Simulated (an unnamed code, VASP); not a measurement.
One calculation of SbRu, two programs

POSCAR

```
SbRu
1.0
    0.0000000000      2.6771572185      2.6771572185
    2.6771572185      0.0000000000      2.6771572185
    2.6771572185      2.6771572185      0.0000000000
Ru Sb
1 1
Direct
    0.5000000000      0.5000000000      0.5000000000
    0.0000000000      0.0000000000      0.0000000000
```

INCAR.step1

```
  ALGO = Normal
  EDIFF = 1E-5
  ENCUT = 550
  GGA = PE
  GGA_COMPAT = F
  ISMEAR = 0
  LASPH = T
  LCHARG = F
  LREAL = F
  LWAVE = T
  NBANDS = 16
  NELM = 120
  PREC = Accurate
  SIGMA = 0.01
```

INCAR.step2

```
  ALGO = Normal
  EDIFF = 1E-6
  ENCUT = 550
  GGA_COMPAT = F
  ISIF = 2
  ISMEAR = 0
  ISTART = 1
  LASPH = T
  LCHARG = T
  LELF = T
  LMIXTAU = T
  LREAL = F
  LVHAR = T
  LWAVE = F
  METAGGA = R2SCAN
  NBANDS = 16
  NELM = 120
  PREC = Accurate
  SIGMA = 0.01
```

Contents of KPOINTS:

```
k-points
0
Gamma
  12 12 12
```

Input for the unnamed code:

```yaml
crystal:
  lattice:
    - [0.0, 2.6771572185, 2.6771572185]
    - [2.6771572185, 0.0, 2.6771572185]
    - [2.6771572185, 2.6771572185, 0.0]
  atoms:
    - { symbol: Ru, position: [0.5, 0.5, 0.5] }
    - { symbol: Sb, position: [0.0, 0.0, 0.0] }
basis:
  ecutwfc: 500
  ecutrho_ratio: 4
kpoints:
  mp_grid: { grid: [12, 12, 12] }
hamiltonian:
  xc: r2scan
scf:
  occupations: { method: gaussian, width: 0.01 }
  mixing: { preconditioner: kerker }
output:
  forces: true
  stress: true
```

Alike in both runs: task single point; functional r2SCAN; k mesh 12 × 12 × 12; occupations gaussian, width 0.01 eV; no spin polarisation.

|  | VASP | unnamed code |
| --- | --- | --- |
| version | VASP 6.6.1 | unnamed code |
| potentials or method | VASP PAW PBE potentials, release 64 (Ru_pv, Sb) | scalar-relativistic, plane waves, PAW |
| plane-wave cutoff (eV) | 550 | 500 |
| valence electrons in the cell | 19 | 31 |

|  | VASP | unnamed code | unnamed code less VASP |
| --- | --- | --- | --- |
| pressure (GPa) | -0.3 | -0.1 | +0.12 |

VASP's potentials were made for PBE, not for r2SCAN. VASP's potentials hold 19 valence electrons a cell and the unnamed code's 31, so a difference there can come from the potentials and not from the codes.

Spin-orbit coupling is off throughout.

Cost of the runs:

- unnamed code: 3 s of wall time on 2 threads of an Arm Neoverse V2, started by `dft run input.yaml --threads 2 --pin off --max-ram 2662MiB --backend cpu --events-out ev --progress --plain --runs-dir out`.

Each time is that of a single run on a shared host, so it is rough. A run may also have computed things that aren't shown. The unnamed code was a development build.
